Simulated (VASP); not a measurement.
A run of VASP 6.6.1 is set up as follows.

The input INCAR:

```
PREC = Accurate
ENCUT = 500
EDIFF = 1E-6
ISMEAR = 0
SIGMA = 0.01
LREAL = F
LASPH = T
NELM = 120
ALGO = Normal
ISIF = 2
LWAVE = F
LCHARG = F
GGA = PE
NBANDS = 26
GGA_COMPAT = F
```

The input KPOINTS:

```
Automatic mesh
0
Gamma
  2 2 2
```

File POSCAR:

```
Ga2AsP
1.0
    3.9313280010      0.0000000000      0.0000000000
    0.0000000000      3.9313280010      0.0000000000
    0.0000000000      0.0000000000      5.5531814462
P Ga As
1 2 1
Direct
    0.0000000000      0.0000000000      0.0000000000
    0.0000000000      0.5000000000      0.7585251816
    0.5000000000      0.0000000000      0.2414748184
    0.5000000000      0.5000000000      0.5000000000
```

Potentials or basis: VASP PAW PBE potentials, release 64 (P, Ga_d, As).

The run is started by

```console
$ cat potpaw_PBE.64/P/POTCAR potpaw_PBE.64/Ga_d/POTCAR potpaw_PBE.64/As/POTCAR > POTCAR
$ mpirun -np 1 vasp_std > vasp.out
```

Task: Predict the band gap on the k mesh.

Result: 1.04 eV.

Task: Estimate the largest force.

Result: 0.052 eV/Å.

Task: Estimate the pressure.

Result: 5.0 GPa.

Stress tensor (GPa, compression positive):
```
7.28 0.00 0.00
0.00 7.28 0.00
0.00 0.00 0.53
```

Caveat: the k points lie up to 0.80 Å⁻¹ apart. A k mesh can miss the band edges.

Timing: the PBE single point behind this (4 atoms in its input) took 15 s on one MPI rank of Intel Xeon Platinum 8259CL (Skylake/Cascade Lake). The host was shared with other jobs.
